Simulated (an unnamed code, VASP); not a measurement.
Two plane-wave programs on As3S

POSCAR

```
As3S
1.0
    4.1917199809      0.0000000000      0.0000000000
    0.0000000000      4.1917199809      0.0000000000
    0.0000000000      0.0000000000      4.1917199809
As S
3 1
Direct
    0.0000000000      0.5000000000      0.5000000000
    0.5000000000      0.0000000000      0.5000000000
    0.5000000000      0.5000000000      0.0000000000
    0.0000000000      0.0000000000      0.0000000000
```

INCAR.step1

```
PREC = Accurate ; ENCUT = 600
ISMEAR = 0 ; SIGMA = 0.1
LREAL = F ; LASPH = T
NELM = 100 ; GGA = PE
ALGO = Normal ; EDIFF = 1E-4
LWAVE = T ; LCHARG = F
```

The input INCAR.step2:

```
PREC = Accurate ; ENCUT = 600
EDIFF = 1E-6 ; ISMEAR = 0
SIGMA = 0.1 ; LREAL = F
LASPH = T ; NELM = 100
ALGO = Normal ; ISIF = 3
LWAVE = F ; LCHARG = F
METAGGA = R2SCAN ; LMIXTAU = T
IBRION = 2 ; NSW = 100
EDIFFG = -0.01 ; ISTART = 1
```

File KPOINTS:

```
regular mesh
0
Gamma
  12 12 12
```

Input for the unnamed code:

```yaml
crystal:
  lattice:
    - [4.1917199809, 0.0, 0.0]
    - [0.0, 4.1917199809, 0.0]
    - [0.0, 0.0, 4.1917199809]
  atoms:
    - { symbol: As, position: [0.0, 0.5, 0.5] }
    - { symbol: As, position: [0.5, 0.0, 0.5] }
    - { symbol: As, position: [0.5, 0.5, 0.0] }
    - { symbol: S, position: [0.0, 0.0, 0.0] }
basis:
  ecutwfc: 500
kpoints:
  mp_grid: { grid: [12, 12, 12] }
hamiltonian:
  xc: r2scan
scf:
  occupations: { method: gaussian, width: 0.1 }
output:
  forces: true
  stress: true
  eigenvalues: true
relax:
  adjacent_minimum: "off"
  f_tol: 0.01
  max_steps: 80
  cell: { stress_tol: 0.05 }
```

Alike in both runs: task relaxation of cell and atoms; functional r2SCAN; k mesh 12 × 12 × 12; occupations gaussian, width 0.1 eV; no spin polarisation.

|  | VASP | unnamed code |
| --- | --- | --- |
| version | VASP 6.6.1 | unnamed code |
| potentials or method | VASP PAW PBE potentials, release 64 (As, S) | scalar-relativistic, plane waves, PAW |
| plane-wave cutoff (eV) | 600 | 500 |
| valence electrons in the cell | 21 | 51 |

```tsv
	VASP	unnamed code	unnamed code less VASP
gap on the k mesh at the Fermi level, each at its own relaxed structure (eV)	none	none	-
relaxed volume (Å³/atom)	18.33	18.39	+0.054
relaxed length of the cell vector where the two differ most in proportion (Å)	4.186	4.190	+0.0041
```

VASP's potentials were made for PBE, not for r2SCAN. A gap of «none» marks a metal or a gap that the smearing closes. VASP's potentials hold 21 valence electrons a cell and the unnamed code's 51, so a difference there can come from the potentials and not from the codes.

Cost of the runs:

- unnamed code: 35 s of wall time on 1 thread of an Intel Xeon 6975P-C (Granite Rapids), started by `dft run input.yaml --threads 1 --pin off --max-ram 2560MiB --backend cpu --events-out ev --progress --plain --runs-dir out`.

Each run was timed once on a shared host, so it is rough. The unnamed code's time covers its whole relaxation, of 4 steps. The unnamed code was a development build.
